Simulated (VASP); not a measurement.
Here is a VASP 6.6.1 calculation.

INCAR

```
SYSTEM = Te2W
  ALGO = Normal
  DIPOL = 0.5 0.5 0.500
  EDIFF = 1E-6
  ENCUT = 400
  GGA = PE
  GGA_COMPAT = .False.
  IDIPOL = 3
  ISIF = 2
  ISMEAR = 0
  IVDW = 12
  LASPH = .True.
  LCHARG = .False.
  LDIPOL = .True.
  LREAL = .False.
  LWAVE = .False.
  NBANDS = 20
  NELM = 120
  NELMDL = -8
  PREC = Accurate
  SIGMA = 0.02
```

The input KPOINTS:

```
k-points
0
Gamma
  9 9 1
  0 0 0
```

File POSCAR:

```
Te2W
1.0
    3.5100000000      0.0000000000      0.0000000000
   -1.7550000000      3.0397491673      0.0000000000
    0.0000000000      0.0000000000     32.0000000000
W Te
1 2
Direct
    0.0000000000      0.0000000000      0.5000000000
    0.3333333333      0.6666666667      0.5557656250
    0.3333333333      0.6666666667      0.4442343750
```

Potentials or basis: VASP PAW PBE potentials, release 64 (W_sv, Te).

Command:

```sh
$ cat potpaw_PBE.64/W_sv/POTCAR potpaw_PBE.64/Te/POTCAR > POTCAR
$ mpirun -np 1 vasp_std > vasp.out
```

**Question.** Predict the largest force.

**Answer.** 0.628 eV/Å.

**Question.** What does it give for the dispersion energy per atom?

**Answer.** -0.392 eV.

**Question.** Predict the band gap on the k mesh.

**Answer.** 1.12 eV.

Forces on the atoms (eV/Å):
```
W    0.000  0.000  0.000
Te   0.000  0.000  0.628
Te   0.000  0.000 -0.628
```

Caveat: spin-orbit coupling is left out, which moves the levels of the heavy elements.

Time and hardware: the PBE+D3(BJ) single point behind this (3 atoms in its input) took 2.6 min of wall time on one MPI rank of Intel Xeon 8481C. The host was shared with other jobs, which can slow a run.
